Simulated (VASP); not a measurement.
Set up this calculation in VASP 6.6.1, as the native input.

- Task: single point
- Functional: LDA
- Potentials or basis: VASP PAW LDA potentials, release 64 (Si, O)
- Cutoff: 520 eV
- k mesh: 2 × 2 × 2
- Occupations: fermi-dirac, width 0.05 eV
- Spin: collinear spin, ferromagnetic start
- Starting moments: [0.0, 0.0, 0.0, 0.0, 0.0, 0.0, 0.0, 0.0, 0.0, 0.0, 0.0, 0.0, 0.0, 0.0, 0.0, 0.0, 1.0] μB
- Dipole correction: no
- Further INCAR settings: LREAL = Auto; ALGO = Normal; EDIFF = 1e-06; NBANDS = 53

The structure of Si16O (a cell with a defect) lies in POSCAR:

```
Si16O
1.0
    0.0000000000      5.4300000000      5.4300000000
    5.4300000000      0.0000000000      5.4300000000
    5.4300000000      5.4300000000      0.0000000000
Si O
16 1
Direct
   -0.0014548803      0.0756169429     -0.0770902394
    0.1084714549      0.0727992634      0.1430755064
   -0.0305340700     -0.0166114180      0.5409023941
    0.1568416206      0.1749631676      0.5331952118
   -0.0322283610      0.5674953959      0.0389871087
    0.1712615101      0.6831031308      0.0950368324
   -0.0200828729      0.5363443831      0.4666574586
    0.0082872928      0.6472191529      0.7041252302
    0.4595027624     -0.0056537753     -0.0269613260
    0.6171731123      0.1348710866      0.0735819521
    0.5291804788      0.0073204420      0.4561233886
    0.5825782689      0.1534622468      0.6059300184
    0.5317034991      0.5339134438     -0.0046316759
    0.6053038674      0.6346408840      0.2072007366
    0.4092173112      0.4888489871      0.6028084715
    0.5803406998      0.6616114180      0.6395303867
    1.0540976059      0.3240423573      0.0437476980
```

One way to write it, as run:

INCAR

```
ALGO = Normal
EDIFF = 1E-6
ENCUT = 520
GGA = CA
ISIF = 2
ISMEAR = -1
ISPIN = 2
LASPH = True
LCHARG = False
LORBIT = 11
LREAL = Auto
LWAVE = False
MAGMOM = 0 0 0 0 0 0 0 0 0 0 0 0 0 0 0 0 1
NBANDS = 53
NELM = 150
PREC = Accurate
SIGMA = 0.05
```

KPOINTS

```
k-points
0
Gamma
  2 2 2
```

Potentials or basis: VASP PAW LDA potentials, release 64 (Si, O).

Run with:

```bash
$ cat potpaw_LDA.64/Si/POTCAR potpaw_LDA.64/O/POTCAR > POTCAR
$ mpirun -np 1 vasp_std > vasp.out
```

Results of the run:

| Item | Value |
| --- | --- |
| Pressure | 0.3 GPa |
| Largest force | 3.438 eV/Å |
| Band gap on the k mesh | 0.08 eV |
| Net moment | 0.00 μB per cell |
| Valence electrons inside the program's atomic spheres | Si 1.69, 1.73, 1.68, 1.67, 1.70, 1.63, 1.74, 1.61, 1.65, 1.66 (each value once); O 5.23 |

Caveat: the k points lie up to 0.50 Å⁻¹ apart; the atoms stand as in a frame of molecular dynamics.

Run time: 8.8 min on 1 thread of Intel(R) Xeon(R) Platinum 8488C (Sapphire Rapids), on a shared host, peak memory 0.48 GiB.
